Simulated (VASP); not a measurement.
# LiZn (I4_1/amd) in VASP: a series of runs

LiZn is run at these levels: LDA; tasks: electric field gradients.

Program: VASP 6.6.1. These are calculated values, not measurements. Logs are shortened: lines on timing, memory, paths and dates and some standing lists are left out, and cuts for length are marked.

**1. The cell of the first run**

Symmetry: I4_1/amd, No. 141, tetragonal system. The conventional cell has a = 4.400 Å, b = 4.400 Å, c = 6.160 Å, α = 90.00°, β = 90.00°, γ = 90.00°. Within 3.5 Å of Li (site symmetry -4m2) lie 4 Li at 2.69 Å and 10 Zn at 2.69 to 3.11 Å. Zn (site symmetry -4m2) has 10 Li at 2.69 to 3.11 Å and 4 Zn at 2.69 Å within 3.5 Å.

**2. Electric field gradients, LDA (zz strain of -1 %)**

File INCAR:

```
ALGO = Normal ; EDIFF = 1E-8
ENCUT = 520 ; ISIF = 2
ISMEAR = -1 ; LASPH = True
LCHARG = False ; LEFG = True
LREAL = False ; LWAVE = False
NBANDS = 23 ; NELM = 100
PREC = Accurate ; SIGMA = 0.08
```

File KPOINTS:

```
k-points
0
Gamma
  9 9 9
```

File POSCAR:

```
LiZn
1.0
    0.0000000000      3.1110000000      3.0798900000
    3.1110000000      0.0000000000      3.0798900000
    3.1110000000      3.1110000000      0.0000000000
Li Zn
2 2
Direct
    0.5000000000      0.5000000000      0.5000000000
    0.7500000000      0.7500000000      0.7500000000
    0.0000000000      0.0000000000      0.0000000000
    0.2500000000      0.2500000000      0.2500000000
```

Potentials or basis: VASP PAW LDA potentials, release 64 (Li_sv, Zn).

On the command line:

```console
> cat potpaw_LDA.64/Li_sv/POTCAR potpaw_LDA.64/Zn/POTCAR > POTCAR
> mpirun -np 1 vasp_std > vasp.out
```

OUTCAR:

```text
EDIFF = 1E-8
   ENCUT = 520
   ISIF = 2
   ISMEAR = -1
   LASPH = True
   LREAL = False
   NELM = 100
   PREC = Accurate

 ion  position               nearest neighbor table
   1  0.500  0.500  0.500-   4 2.69   4 2.69   4 2.69   4 2.69
   2  0.750  0.750  0.750-   3 2.69   3 2.69   3 2.69   3 2.69
   3  0.000  0.000  0.000-   2 2.69   4 2.69   2 2.69   2 2.69   4 2.69   2 2.69   4 2.69   4 2.69

   4  0.250  0.250  0.250-   3 2.69   1 2.69   3 2.69   1 2.69   3 2.69   3 2.69   1 2.69   1 2.69

  LATTYP: Found a body centered tetragonal cell.
 ALAT       =     4.3996183925
 C/A-ratio  =     1.4000714267

  Lattice vectors:

 A1 = (   0.0000000000,  -3.1110000000,  -3.0798900000)
 A2 = (   0.0000000000,   3.1110000000,  -3.0798900000)
 A3 = (   3.1110000000,   0.0000000000,   3.0798900000)

Analysis of symmetry for initial positions (statically):
=====================================================================
 Subroutine PRICEL returns:
 Original cell was already a primitive cell.

 Routine SETGRP: Setting up the symmetry group for a
 body centered tetragonal supercell.

 Subroutine GETGRP returns: Found 16 space group operations
 (whereof  8 operations were pure point group operations)
 out of a pool of 16 trial point group operations.

The static configuration has the point symmetry D_2d.
 The point group associated with its full space group is D_4h.

Analysis of symmetry for dynamics (positions and initial velocities):
=====================================================================
 Subroutine PRICEL returns:
 Original cell was already a primitive cell.

 Routine SETGRP: Setting up the symmetry group for a
 body centered tetragonal supercell.

 Subroutine GETGRP returns: Found 16 space group operations
 (whereof  8 operations were pure point group operations)
 out of a pool of 16 trial point group operations.

The dynamic configuration has the point symmetry D_2d.
 The point group associated with its full space group is D_4h.

 Subroutine INISYM returns: Found 16 space group operations
 (whereof  8 operations are pure point group operations),
 and found     1 'primitive' translations

----------------------------------------------------------------------------------------

                                     Primitive cell

  volume of cell :      59.6163

  direct lattice vectors                    reciprocal lattice vectors
     0.000000000  3.111000000  3.079890000    -0.160720026  0.160720026  0.162343460
     3.111000000  0.000000000  3.079890000     0.160720026 -0.160720026  0.162343460
     3.111000000  3.111000000  0.000000000     0.160720026  0.160720026 -0.162343460

  length of vectors
     4.377675572  4.377675572  4.399618393     0.279315686  0.279315686  0.279315686

  position of ions in fractional coordinates (direct lattice)
     0.500000000  0.500000000  0.500000000
     0.750000000  0.750000000  0.750000000
     0.000000000  0.000000000  0.000000000
     0.250000000  0.250000000  0.250000000

  ion indices of the primitive-cell ions
   primitive index   ion index
                 1           1
                 2           2
                 3           3
                 4           4

----------------------------------------------------------------------------------------

 KPOINTS: k-points

Automatic generation of k-mesh.
 Grid dimensions read from file:
 generate k-points for:    9    9    9

 Generating k-lattice:

  Cartesian coordinates                     Fractional coordinates (reciprocal lattice)
    -0.017857781  0.017857781  0.018038162     0.111111111 -0.000000000  0.000000000
     0.017857781 -0.017857781  0.018038162    -0.000000000  0.111111111  0.000000000
     0.017857781  0.017857781 -0.018038162     0.000000000  0.000000000  0.111111111

  Length of vectors
     0.031035076  0.031035076  0.031035076

  Shift w.r.t. Gamma in fractional coordinates (k-lattice)
     0.000000000  0.000000000  0.000000000

 Subroutine IBZKPT returns following result:
 ===========================================

 Found     75 irreducible k-points:

 Following reciprocal coordinates:
            Coordinates               Weight
  0.000000  0.000000  0.000000      1.000000
  0.111111  0.000000  0.000000      8.000000
  0.222222  0.000000  0.000000      8.000000
  0.333333  0.000000  0.000000      8.000000
  0.444444  0.000000  0.000000      8.000000
  0.111111  0.111111  0.000000      2.000000
[... 16 lines left out ...]
 -0.333333  0.333333  0.000000      4.000000
  0.444444  0.444444  0.000000      2.000000
 [... further k-points ...]
   k-points           NKPTS =     75   k-points in BZ     NKDIM =     75   number of bands    NBANDS=     23
   number of dos      NEDOS =    301   number of ions     NIONS =      4
   total plane-waves  NPLWV =  46656
   dimension x,y,z NGX =    36 NGY =   36 NGZ =   36
   dimension x,y,z NGXF=    72 NGYF=   72 NGZF=   72
   ions per type =               2   2
   NGX,Y,Z   is equivalent  to a cutoff of  13.67, 13.67, 13.60 a.u.
   NGXF,Y,Z  is equivalent  to a cutoff of  27.34, 27.34, 27.21 a.u.
 SYSTEM =  unknown system
   PREC   = accura    normal or accurate (medium, high low for compatibility)
   ISTART =      0    job   : 0-new  1-cont  2-samecut
   ICHARG =      2    charge: 1-file 2-atom 10-const
   ISPIN  =      1    spin polarized calculation?
   LNONCOLLINEAR =      F non collinear calculations
   LSORBIT =      F    spin-orbit coupling
   LASPH  =      T    aspherical Exc in radial PAW
   ENCUT  =  520.0 eV  38.22 Ry    6.18 a.u.   8.14  8.14  8.18*2*pi/ulx,y,z
   NELM   =    100;   NELMIN=  2; NELMDL= -5     # of ELM steps
   EDIFF  = 0.1E-07   stopping-criterion for ELM
   LREAL  =      F    real-space projection
   EDIFFG = 0.1E-06   stopping-criterion for IOM
   NSW    =      0    number of steps for IOM
   IBRION =     -1    ionic relax: 0-MD 1-quasi-New 2-CG
   NFREE  =      0    steps in history (QN), initial steepest desc. (CG)
   ISIF   =      2    stress and relaxation
   ISYM   =      2    0-nonsym 1-usesym 2-fastsym
   POTIM  = 0.5000    time-step for ionic-motion
   TEBEG  =    0.0;   TEEND  =   0.0 temperature during run
   PSTRESS=    0.0 pullay stress
   NELECT =      30.0000    total number of electrons
   NUPDOWN=      -1.0000    fix difference up-down
   EMIN   =  10.00;   EMAX   =-10.00  energy-range for DOS
   EFERMI =   0.00;   METHOD = LEGACY
   ISMEAR =    -1;   SIGMA  =   0.08  broadening in eV -4-tet -1-fermi 0-gaus
   EFERMI_NEDOS =   21; number of points for ismear=-14 and -15
   IALGO  =     38    algorithm
   IMIX   =      4    mixing-type and parameters
     AMIX     =   0.40;   BMIX     =  1.00
     AMIX_MAG =   1.60;   BMIX_MAG =  1.00
  volume/ion in A,a.u.               =      14.90       100.58
  Fermi-wavevector in a.u.,A,eV,Ry     =   1.302147  2.460702 23.069876  1.695588
  Thomas-Fermi vector in A             =   2.433235
   LORBIT       =      0    0 simple, 1 ext, 2 COOP (PROOUT), +10 PAW based schemes
   GGA     = CA    functional components
   LHFCALC =     F    Hartree Fock is set to
   AEXX    =    0.0000 exact exchange contribution
   IVDW    =     0    specifies the selected vdW correction
   LEPSILON=     F    determine dielectric tensor
   LRPA    =     F    only Hartree local field effects (RPA)
 non-spin polarized calculation
  energy-cutoff  :      520.00
  volume of cell :       59.62
 maximum number of plane-waves:      1631
 NGX is ok and might be reduce to    36

 number of electron      30.0000035 magnetization

 Free energy of the ion-electron system (eV)
  ---------------------------------------------------
  ext. energy  EPLUGINS =         0.00000000
  ---------------------------------------------------
  free energy    TOTEN  =        -8.68839744 eV

  energy without entropy =       -8.66518358  energy(sigma->0) =       -8.67679051

 E-fermi :   1.8892     XC(G=0): -10.0312

 val. band max:        1.8833277668   @ k =   0.4444   0.2222   0.0000
 cond. band min:       1.9004322632   @ k =  -0.3333   0.3333   0.0000
 fundamental gap:      0.0171044964
 Fermi energy:         1.8891683907

 k-point     1 :       0.0000    0.0000    0.0000
  band No.  band energies     occupation
      1     -43.1722      2.00000
      2     -43.1167      2.00000
      3      -5.6881      2.00000
      4      -5.4705      2.00000
      5      -5.4659      2.00000
      6      -5.4659      2.00000
[... 15 lines left out ...]
     22       7.8189      0.00000
     23       8.0889      0.00000

 k-point     2 :       0.1111    0.0000    0.0000
  band No.  band energies     occupation
      1     -43.1708      2.00000
      2     -43.1178      2.00000
      3      -5.5945      2.00000
      4      -5.4970      2.00000
      5      -5.4957      2.00000
      6      -5.4623      2.00000
[... 15 lines left out ...]
     22       7.7846      0.00000
     23       8.3953      0.00000

 k-point     3 :       0.2222    0.0000    0.0000
  band No.  band energies     occupation
      1     -43.1673      2.00000
      2     -43.1212      2.00000
      3      -5.5140      2.00000
      4      -5.5114      2.00000
      5      -5.4672      2.00000
      6      -5.3969      2.00000
[... 15 lines left out ...]
     22       8.3795      0.00000
     23       9.8848      0.00000
[... 495 lines left out ...]
 k-point    23 :      -0.3333    0.3333    0.0000
  band No.  band energies     occupation
      1     -43.1510      2.00000
      2     -43.1372      2.00000
      3      -5.5585      2.00000
      4      -5.5113      2.00000
      5      -5.4457      2.00000
      6      -5.3122      2.00000
[... 15 lines left out ...]
     22      10.8182      0.00000
     23      11.6612      0.00000

 k-point    24 :       0.4444    0.4444    0.0000
  band No.  band energies     occupation
      1     -43.1489      2.00000
      2     -43.1393      2.00000
      3      -5.5205      2.00000
      4      -5.4746      2.00000
      5      -5.4746      2.00000
      6      -5.4465      2.00000
[... 15 lines left out ...]
     22      12.9426      0.00000
     23      14.0139      0.00000

 [... further k-points ...]

------------------------ aborting loop because EDIFF is reached ----------------------------------------

  FORCE on cell =-STRESS in cart. coord.  units (eV):
  Direction    XX          YY          ZZ          XY          YZ          ZX
  --------------------------------------------------------------------------------------
  -------------------------------------------------------------------------------------
  Total       -1.9981375     -1.9981375     -1.8938910      0.0000000      0.0000000     -0.0000000
  in kB      -53.6995602    -53.6995602    -50.8979549      0.0000000      0.0000000     -0.0000000
  external PRESSURE =     -52.7656917 kB  Pullay stress =       0.0000000 kB

 VOLUME and BASIS-vectors are now :
 -----------------------------------------------------------------------------
  energy-cutoff  :      520.00
  volume of cell :       59.62
      direct lattice vectors                 reciprocal lattice vectors
     0.000000000  3.111000000  3.079890000    -0.160720026  0.160720026  0.162343460
     3.111000000  0.000000000  3.079890000     0.160720026 -0.160720026  0.162343460
     3.111000000  3.111000000  0.000000000     0.160720026  0.160720026 -0.162343460

 POSITION                                       TOTAL-FORCE (eV/Angst)
 -----------------------------------------------------------------------------------
      3.11100      3.11100      3.07989         0.000000      0.000000     -0.000000
      4.66650      4.66650      4.61984        -0.000000     -0.000000      0.000000
      0.00000      0.00000      0.00000         0.000000      0.000000      0.000000
      1.55550      1.55550      1.53994        -0.000000     -0.000000      0.000000
 -----------------------------------------------------------------------------------
    total drift:                                0.000000      0.000000      0.000000

  FREE ENERGIE OF THE ION-ELECTRON SYSTEM (eV)
  ---------------------------------------------------
  free  energy   TOTEN  =        -8.6883974426 eV

  energy  without entropy=       -8.6651835815  energy(sigma->0) =       -8.67679051

 Electric field gradients (V/A^2)
---------------------------------------------------------------------
 ion       V_xx      V_yy      V_zz      V_xy      V_xz      V_yz
---------------------------------------------------------------------
   1       0.013     0.013    -0.026    -0.003    -0.004    -0.004
   2       0.013     0.013    -0.026    -0.003    -0.004    -0.004
   3      -0.105    -0.105     0.210    -0.004    -0.005    -0.005
   4      -0.105    -0.105     0.210    -0.004    -0.005    -0.005
---------------------------------------------------------------------

 Electric field gradients after diagonalization (V/A^2)
 (convention: |V_zz| > |V_xx| > |V_yy|)
----------------------------------------------------------------------
 ion       V_xx      V_yy      V_zz     asymmetry (V_yy - V_xx)/ V_zz
----------------------------------------------------------------------
   1       0.017     0.010    -0.027       0.224
   2       0.017     0.010    -0.027       0.224
   3      -0.109    -0.101     0.210       0.040
   4      -0.109    -0.101     0.210       0.040
----------------------------------------------------------------------

           NMR quadrupolar parameters

 Cq : quadrupolar parameter    Cq=e*Q*V_zz/h
 eta: asymmetry parameters     (V_yy - V_xx)/ V_zz
 Q  : nuclear electric quadrupole moment in mb (millibarn)
----------------------------------------------------------------------
 ion       Cq(MHz)       eta       Q (mb)
----------------------------------------------------------------------
   1      -0.000       0.224       1.000
   2      -0.000       0.224       1.000
   3       0.001       0.040       1.000
   4       0.001       0.040       1.000
----------------------------------------------------------------------
```

Run time: 1.9 min. Hardware: 1 thread of Intel Xeon 8481C, shared host; peak memory 0.22 GiB.

What came out:

```
Free energy                             : -8.6884 eV
Band gap on the k mesh                  : zero (bands 15 and 16 overlap by 4.52 eV)
Largest electric field gradient by atom : Li -0.03; Zn +0.21 V/Å²
```

Caveat: the cell differs from its parent crystal (zz strain of -1 %); the cutoff is under 1.25 times the usual one of these potentials, so pressure, stress and relaxed cells hold a basis-set (Pulay) error; without QUAD_EFG the Cq values of the log hold for a quadrupole moment of 1 mb, not for the nuclei.

(Part 1 of 2 ends here.)
